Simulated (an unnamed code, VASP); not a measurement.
**One calculation of Zn2S, two programs**

```xyz
3
Lattice="3.6590 0.0000 0.0000 -1.8295 3.1687 0.0000 0.0000 0.0000 3.6953" Properties=species:S:1:pos:R:3 pbc="T T T"
Zn    0.0000    2.1125    1.8476
Zn    1.8295    1.0562    1.8476
S     0.0000    0.0000    0.0000
```

Change from the starting cell: species swapped into the B2W type (P6/mmm, No. 191).

Alike in both runs: task relaxation of cell and atoms; functional PBE; k mesh 6 × 6 × 5; occupations gaussian, width 0.2 eV; no spin polarisation.

|  | VASP | unnamed code |
| --- | --- | --- |
| version | VASP 6.6.1 | unnamed code |
| potentials or method | VASP PAW PBE potentials, release 64 (Zn, S) | scalar-relativistic, plane waves, PAW |
| plane-wave cutoff (eV) | 500 | 420 |
| valence electrons in the cell | 30 | 30 |

VASP gave:

```
gap on the k mesh at the Fermi level, each at its own relaxed structure (eV)  : none
relaxed volume (Å³/atom)                                                      : 18.17
relaxed length of the cell vector where the two differ most in proportion (Å) : 4.239
```

Question: Estimate the unnamed code's values.

Answer: gap on the k mesh at the Fermi level, each at its own relaxed structure (eV): none; relaxed volume (Å³/atom): 18.08; relaxed length of the cell vector where the two differ most in proportion (Å): 4.224.

A gap of «none» marks a metal or a gap that the smearing closes.

Noted on VASP's run: the volume moved by over 15 %.

How long it took:

- unnamed code: 12 s of wall time on 1 thread of an Arm Neoverse V2, started by `dft run input.yaml --threads 1 --pin off --max-ram 2560MiB --backend cpu --events-out ev --progress --plain --runs-dir out`.

Each run was timed once on a shared host, so it is rough. The unnamed code's time covers its whole relaxation, of 8 steps. The unnamed code was a development build.
